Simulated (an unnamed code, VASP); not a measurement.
# One calculation of Y, two programs

```
Y
1.0
     2.41382    2.41382    0.00000
    -2.41382    2.41382    0.00000
     0.00000    0.00000    4.82764
Y
2
Direct
  0.00000 0.00000 0.00000
  0.50000 0.50000 0.50000
```

Change from the starting cell: equal strain along all axes, cell held, atoms relaxed: -3.0 %.

Alike in both runs: task single point; functional PBEsol; k mesh 14 × 14 × 10; occupations gaussian, width 0.1 eV; no spin polarisation.

```csv
,VASP,unnamed code
version,VASP 6.6.1,unnamed code
potentials or method,"VASP PAW PBE potentials, release 64 (Y_sv)","scalar-relativistic, plane waves, PAW"
plane-wave cutoff (eV),520,420
valence electrons in the cell,22,22
```

|  | VASP | unnamed code | unnamed code less VASP |
| --- | --- | --- | --- |
| gap on the k mesh at the Fermi level (eV) | none | none | - |
| pressure (GPa) | 4.2 | 4.4 | +0.19 |

VASP's potentials were made for PBE, not for PBEsol. A gap of «none» marks a metal or a gap that the smearing closes.

Cost of the runs:

- unnamed code: 8.9 s of wall time on 1 thread of an Arm Neoverse V1, started by `dft run input.yaml --threads 1 --pin off --max-ram 2560MiB --backend cpu --events-out ev --progress --plain --runs-dir out`.

Each run was timed once on a host shared with other jobs, which can slow it. A time includes anything else that the run computed. The unnamed code was a development build. These times show the scale of the cost.
